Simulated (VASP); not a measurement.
Runs of VASP 6.6.1 on AlNi. The structure is that of space group Cmmm (No. 65), or close to it. The cells are those of the table. 

| cell | further INCAR settings | gap on the mesh (eV) | pressure (GPa) |
| --- | --- | --- | --- |
| a = 2.968, b = 2.968, c = 2.869 Å, angles 90.0, 90.0, 94.1°, 2 atoms | ALGO = Fast; EDIFF = 1e-06; NBANDS = 14 | none | (a) |
| a = 3.080, b = 3.080, c = 2.869 Å, angles 90.0, 90.0, 98.0°, 2 atoms | ALGO = Fast; EDIFF = 1e-06; NBANDS = 14 | none | -15.2 |
| a = 3.052, b = 3.052, c = 2.869 Å, angles 90.0, 90.0, 97.0°, 2 atoms | ALGO = Fast; EDIFF = 1e-06; NBANDS = 14 | none | -14.2 |
| a = 3.024, b = 3.024, c = 2.869 Å, angles 90.0, 90.0, 96.1°, 2 atoms | ALGO = Fast; EDIFF = 1e-07; NBANDS = 14 | none | -12.9 |

Alike in all rows: task single point; level PBEsol; potentials or basis VASP PAW PBE potentials, release 64 (Al, Ni); no spin polarisation; k mesh 20 × 20 × 20; cutoff (eV) 520; smearing gaussian 0.15 eV.

Problem. Fill in the values left out.

Solution. (a) -10.0.

Caveats: the PAW data sets were made with another functional, which shifts forces and pressure a little; the stress differs along the axes, from -18 to -4 GPa (at least some runs); the stress differs along the axes, from -27 to -6 GPa (at least some runs); the stress differs along the axes, from -25 to -5 GPa (at least some runs); the stress differs along the axes, from -23 to -5 GPa (at least some runs).

A gap of «none» marks levels without a gap at the run's occupations.

Timing: 4 timed runs behind this (PBEsol single point; inputs of 2 atoms) took 1.9 to 2.3 min of wall time each, on one MPI rank of Intel Xeon 6975P-C (Granite Rapids). Launch command: `mpirun -np 1 vasp_std > vasp.out`. The hosts were shared, so the times are rough.
